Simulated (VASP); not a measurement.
BiSb, 2 atoms in the cell. The structure is trigonal, space group R3m (No. 160). The conventional cell has a = 4.524 Å, b = 4.524 Å, c = 10.644 Å, α = 90.00°, β = 90.00°, γ = 120.00°. Sb (site symmetry 3m) has 6 Bi at 3.04 to 3.28 Å within 4.0 Å. Within 4.0 Å of Bi (site symmetry 3m) lie 6 Sb at 3.04 to 3.28 Å.  This cell differs from its parent crystal: atoms shifted along a free coordinate, c/a of the conventional cell at fixed volume 2.3530.

* Program: VASP 6.6.1
* Task: single point
* Functional: LDA
* Potentials or basis: VASP PAW LDA potentials, release 64 (Sb, Bi_d)
* Cutoff: 500 eV
* k mesh: 9 × 9 × 9
* Occupations: gaussian, width 0.03 eV
* Spin: no spin polarisation
* Dipole correction: no
* Further INCAR settings: ALGO = Normal; EDIFF = 1e-06; NBANDS = 17

Potentials or basis: VASP PAW LDA potentials, release 64 (Sb, Bi_d).

Run with:

```sh
$ cat potpaw_LDA.64/Sb/POTCAR potpaw_LDA.64/Bi_d/POTCAR > POTCAR
$ mpirun -np 1 vasp_std > vasp.out
```

Hardware: 1 thread of Intel Xeon 8481C (shared host).

Task: How long does it take, and how much memory?

Result: It took 30 s on 1 thread of Intel Xeon 8481C, with other jobs on the host, peak memory 0.21 GiB. Counts: scf iterations 11, k points 85.
